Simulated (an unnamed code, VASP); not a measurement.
**Two plane-wave programs on As**

Contents of INCAR:

```
SYSTEM = As
ALGO = Normal
EDIFF = 1E-6
ENCUT = 500
GGA = CA
GGA_COMPAT = .FALSE.
ISIF = 2
ISMEAR = 1
LASPH = .TRUE.
LCHARG = .TRUE.
LELF = .TRUE.
LREAL = .FALSE.
LVHAR = .TRUE.
LWAVE = .FALSE.
NBANDS = 12
NELM = 120
PREC = Accurate
SIGMA = 0.2
```

Contents of KPOINTS:

```
k-points
0
G
  10 10 10
  0 0 0
```

Contents of POSCAR:

```
As
1.0
    1.8799878575      1.0854114956      3.3276505507
   -1.8799878575      1.0854114956      3.3276505507
    0.0000000000     -2.1708229912      3.3276505507
As
2
Direct
    0.7695128170      0.7695128170      0.7695128170
    0.2304871830      0.2304871830      0.2304871830
```

Input for the unnamed code:

```yaml
crystal:
  lattice:
    - [1.8799878575, 1.0854114956, 3.3276505507]
    - [-1.8799878575, 1.0854114956, 3.3276505507]
    - [0.0, -2.1708229912, 3.3276505507]
  atoms:
    - { symbol: As, position: [0.769512817, 0.769512817, 0.769512817] }
    - { symbol: As, position: [0.230487183, 0.230487183, 0.230487183] }
hamiltonian:
  xc: lda
  pseudopotentials:
    kind: paw
    paw:
      As: "pseudopotentials/As.paw"
basis:
  ecutwfc: 420
  fft_grid_basis: typed
kpoints:
  mp_grid: { grid: [10, 10, 10], shift: [0, 0, 0] }
magnetization:
  spin_polarized: false
scf:
  occupations: { method: cold, width: 0.2 }
  lower_state_search: "off"
output:
  stress: true
```

Alike in both runs: task single point; functional LDA; k mesh 10 × 10 × 10; no spin polarisation.

|  | VASP | unnamed code |
| --- | --- | --- |
| version | VASP 6.6.1 | unnamed code |
| potentials or method | VASP PAW LDA potentials, release 64 (As), cutoff 500 eV | plane waves (420 eV) with PAW, scalar-relativistic |
| occupations | methfessel-paxton of order 1, width 0.2 eV | cold, width 0.2 eV |
| valence electrons in the cell | 10 | 30 |

```csv
,VASP,unnamed code,unnamed code less VASP
pressure (GPa),0.5,0.0,-0.46
"traceless stress, the component that is largest in VASP (GPa)",-0.20,-0.02,+0.187
```

LDA's correlation is that of Perdew and Zunger in VASP and of Perdew and Wang (1992) in the unnamed code. VASP's potentials hold 10 valence electrons a cell and the unnamed code's 30, so a difference there can come from the potentials and not from the codes.

How long it took:

- unnamed code: 2.4 s of wall time on 2 threads of an Arm Neoverse V1, started by `dft run input.yaml --threads 2 --pin off --max-ram 5120MiB --backend cpu --events-out ev --progress --plain --runs-dir out`.

Each time is that of a single run on a host shared with other jobs, which can slow it. A time includes anything else that the run computed. The unnamed code was a development build.
